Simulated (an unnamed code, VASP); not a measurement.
One calculation of Ti3H, two programs

```
Ti H
1.0
     4.60374    0.00000    0.00000
    -2.30187    3.98696    0.00000
     0.00000    0.00000   22.49682
Ti H
6 2
Cartesian
  2.3019 1.3290 4.0000
  0.0000 2.6580 4.9397
  0.0000 0.0000 5.8795
  2.3019 1.3290 6.7051
  0.0000 2.6580 7.4342
  0.0000 0.0000 8.4968
  -0.3750 3.9870 10.5468
  0.3750 3.9870 10.5468
```

Alike in both runs: task single point; functional PBE; k mesh 6 × 6 × 1; occupations gaussian, width 0.1 eV; no spin polarisation.

|  | VASP | unnamed code |
| --- | --- | --- |
| version | VASP 6.6.1 | unnamed code |
| potentials or method | VASP PAW PBE potentials, release 64 (Ti_sv, H) | scalar-relativistic, plane waves, PAW |
| plane-wave cutoff (eV) | 520 | 420 |
| valence electrons in the cell | 74 | 74 |

```csv
,VASP,unnamed code,unnamed code less VASP
gap on the k mesh at the Fermi level (eV),none,none,-
rms of the force components (eV/Å),0.176,0.177,+0.0014
"work function, face that differs most (eV)",3.45,3.45,+0.002
```

Atom by atom the forces differ by 0.009 eV/Å (rms over components). A gap of «none» marks a metal or a gap that the smearing closes.

Time and hardware:

|  | VASP | unnamed code |
| --- | --- | --- |
| wall time | not given | 39 s |
| run on | 1 core | 1 thread |
| processor | Intel Xeon Platinum 8488C (Sapphire Rapids) | Arm Neoverse V1 |
| launch command | `mpirun -np 1 vasp_std > vasp.out` | `dft run input.yaml --threads 1 --pin off --max-ram 3072MiB --backend cpu --events-out ev --progress --plain --runs-dir out` |

Each run was timed once on a host shared with other jobs, which can slow it. A time includes anything else that the run computed. The unnamed code was a development build.
